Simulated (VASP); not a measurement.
PbS2: single point with r2SCAN

Crystal: PbS2.

```
Pb S
1.0
     0.00000    3.36521    3.36521
     3.36521    0.00000    3.36521
     3.36521    3.36521    0.00000
Pb S
1 2
Cartesian
  0.0000 0.0000 0.0000
  1.6826 1.6826 1.6826
  5.0478 5.0478 5.0478
```

```json
{
  "Program": "VASP 6.6.1",
  "Task": "single point",
  "Functional": "r2SCAN",
  "Potentials or basis": "VASP PAW PBE potentials, release 64 (Pb_d, S)",
  "Cutoff": "550 eV",
  "k mesh": "6 × 6 × 6",
  "Occupations": "fermi-dirac, width 0.02 eV",
  "Spin": "no spin polarisation",
  "Dipole correction": "no",
  "Further INCAR settings": "ALGO = Normal; EDIFF = 1e-06; NBANDS = 20"
}
```

| Quantity | Value |
| --- | --- |
| Pressure | 0.1 GPa |
| Band gap on the k mesh | zero (bands 13 and 14 overlap by 1.32 eV) |

Levels at points of the mesh, in eV from the Fermi level:
| k point | band 10 | band 11 | band 12 | band 13 | band 14 | band 15 | band 16 | band 17 |
| --- | --- | --- | --- | --- | --- | --- | --- | --- |
| (0.00, 0.00, 0.00) | -2.28 | -2.28 | -1.07 | -1.07 | -1.07 | 3.09 | 3.09 | 3.09 |
| (0.50, 0.00, 0.00) | -2.66 | -2.50 | -1.58 | -1.58 | 0.83 | 5.28 | 5.28 | 6.51 |
| (0.50, 0.50, 0.00) | -4.05 | -0.97 | 0.20 | 0.20 | 0.46 | 4.14 | 6.78 | 6.78 |

Wall time 43 s on 1 thread of Intel(R) Xeon(R) 6975P-C (Granite Rapids) (shared host), peak memory 0.22 GiB.

Caveat: the PAW data sets were made with another functional, which shifts forces and pressure a little; spin-orbit coupling is left out, which moves the levels of the heavy elements.
